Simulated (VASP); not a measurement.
Input of a VASP 6.6.1 run:

File INCAR:

```
SYSTEM = Na
PREC = Accurate
ENCUT = 500
EDIFF = 1E-6
ISMEAR = 0
SIGMA = 0.1
LREAL = .False.
LASPH = .True.
NELM = 120
ALGO = Normal
ISIF = 2
LWAVE = .False.
LCHARG = .False.
GGA = PE
NBANDS = 10
GGA_COMPAT = .False.
```

Contents of KPOINTS:

```
regular mesh
0
Gamma
  14 14 14
  0 0 0
```

Contents of POSCAR:

```
Na
1.0
   -2.0988399131      2.0988399131      2.0988399131
    2.0988399131     -2.0988399131      2.0988399131
    2.0988399131      2.0988399131     -2.0988399131
Na
1
Direct
    0.0000000000      0.0000000000      0.0000000000
```

Potentials or basis: VASP PAW PBE potentials, release 64 (Na_pv).

The run is started by

```console
$ cat potpaw_PBE.64/Na_pv/POTCAR > POTCAR
$ mpirun -np 1 vasp_std > vasp.out
```

Predict the pressure.

0.0 GPa.

Predict the band gap on the k mesh.

zero (an odd number of electrons rules out a gap without spin polarisation).

Timing: the PBE single point behind this needed 30 s on one MPI rank of Intel Xeon 8481C. The host was shared with other jobs, which can slow a run.
